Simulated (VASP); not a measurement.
V: single point with revPBE

V:

```
CELL_PARAMETERS angstrom
2.46343 0.00000 0.00000
0.00000 2.46343 0.00000
0.00000 0.00000 2.46343
ATOMIC_POSITIONS crystal
V 0.00000 0.00000 0.00000
```

This isn't the form of V at room conditions, which is bcc.

```yaml
Program: VASP 6.6.1
Task: single point
Functional: revPBE
Potentials_or_basis: VASP PAW PBE potentials, release 64 (V_sv)
Cutoff: 500 eV
k_mesh: 13 × 13 × 13
Occupations: fermi-dirac, width 0.1 eV
Spin: no spin polarisation
Dipole_correction: no
Further_INCAR_settings: ALGO = Normal; EDIFF = 1e-06; NBANDS = 12
```

The pressure is 0.2 GPa and the band gap on the k mesh is zero (an odd number of electrons rules out a gap without spin polarisation).

Levels at points of the mesh, in eV from the Fermi level:
```csv
k point,band 4,band 5,band 6,band 7,band 8,band 9,band 10,band 11
"(0.00, 0.00, 0.00)",-37.25,-6.35,-2.12,-2.12,3.40,3.40,3.40,18.02
```

It took 13 s on 1 thread of Intel Xeon 8259CL, on a shared host, peak memory 0.13 GiB.

Caveat: the PAW data sets were made with another functional, which shifts forces and pressure a little.
